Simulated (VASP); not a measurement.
Write the native input for VASP 6.6.1 that does the following.

| Item | Value |
| --- | --- |
| Task | single point |
| Functional | r2SCAN |
| Potentials or basis | VASP PAW PBE potentials, release 64 (Si, O) |
| Cutoff | 520 eV |
| k mesh | 6 × 6 × 8 |
| Occupations | gaussian, width 0.05 eV |
| Spin | no spin polarisation |
| Dipole correction | no |
| Further INCAR settings | ALGO = Normal; EDIFF = 1e-06; NBANDS = 25 |

Crystal: SiO2.

```
CELL_PARAMETERS angstrom
4.18541 0.00000 0.00000
0.00000 4.18541 0.00000
0.00000 0.00000 2.66874
ATOMIC_POSITIONS crystal
Si 0.50000 0.50000 0.48126
Si 0.00000 0.00000 0.98126
O 0.69389 0.69389 0.00000
O 0.19389 0.80611 0.50000
O 0.30611 0.30611 0.00000
O 0.80611 0.19389 0.50000
```

This cell differs from its parent crystal: all Si atoms moved +0.050 Å, as atom 1 towards its neighbour atom 1 (Si) at 2.669 Å.

These files were run (other wordings do the same):

POSCAR

```
SiO2
1.0
    4.1854060871      0.0000000000      0.0000000000
    0.0000000000      4.1854060871      0.0000000000
    0.0000000000      0.0000000000      2.6687449852
Si O
2 4
Direct
    0.5000000000      0.5000000000      0.4812646018
    0.0000000000      0.0000000000     -0.0187353982
    0.6938852015      0.6938852015      0.0000000000
    0.1938852015      0.8061147985      0.5000000000
    0.3061147985      0.3061147985      0.0000000000
    0.8061147985      0.1938852015      0.5000000000
```

INCAR.step1

```
SYSTEM = SiO2
ALGO = Normal
EDIFF = 1E-4
ENCUT = 520
GGA = PE
ISMEAR = 0
LASPH = .TRUE.
LCHARG = .FALSE.
LREAL = .FALSE.
LWAVE = .TRUE.
NBANDS = 25
NELM = 80
PREC = Accurate
SIGMA = 0.05
```

INCAR.step2

```
SYSTEM = SiO2
ALGO = Normal
EDIFF = 1E-6
ENCUT = 520
ISIF = 2
ISMEAR = 0
ISTART = 1
LASPH = .TRUE.
LCHARG = .FALSE.
LMIXTAU = .TRUE.
LREAL = .FALSE.
LWAVE = .FALSE.
METAGGA = R2SCAN
NBANDS = 25
NELM = 80
PREC = Accurate
SIGMA = 0.05
```

KPOINTS

```
k-points
0
G
  6 6 8
  0 0 0
```

Potentials or basis: VASP PAW PBE potentials, release 64 (Si, O).

Command:

```bash
$ cat potpaw_PBE.64/Si/POTCAR potpaw_PBE.64/O/POTCAR > POTCAR
$ cp INCAR.step1 INCAR
$ mpirun -np 1 vasp_std > vasp.out
$ cp INCAR.step2 INCAR
$ mpirun -np 1 vasp_std > vasp.out
```

It gave:

```
Pressure               : 1.1 GPa
Largest force          : 1.209 eV/Å
Band gap on the k mesh : 6.49 eV
```

Caveat: the cell differs from its parent crystal (all Si atoms moved +0.050 Å, as atom 1 towards its neighbour atom 1 (Si) at 2.669 Å); the PAW data sets were made with another functional, which shifts forces and pressure a little.

Run time: 96 s on 1 thread of AMD EPYC 9R45 96-Core Processor (Zen 5), with other jobs on the host, peak memory 0.15 GiB.
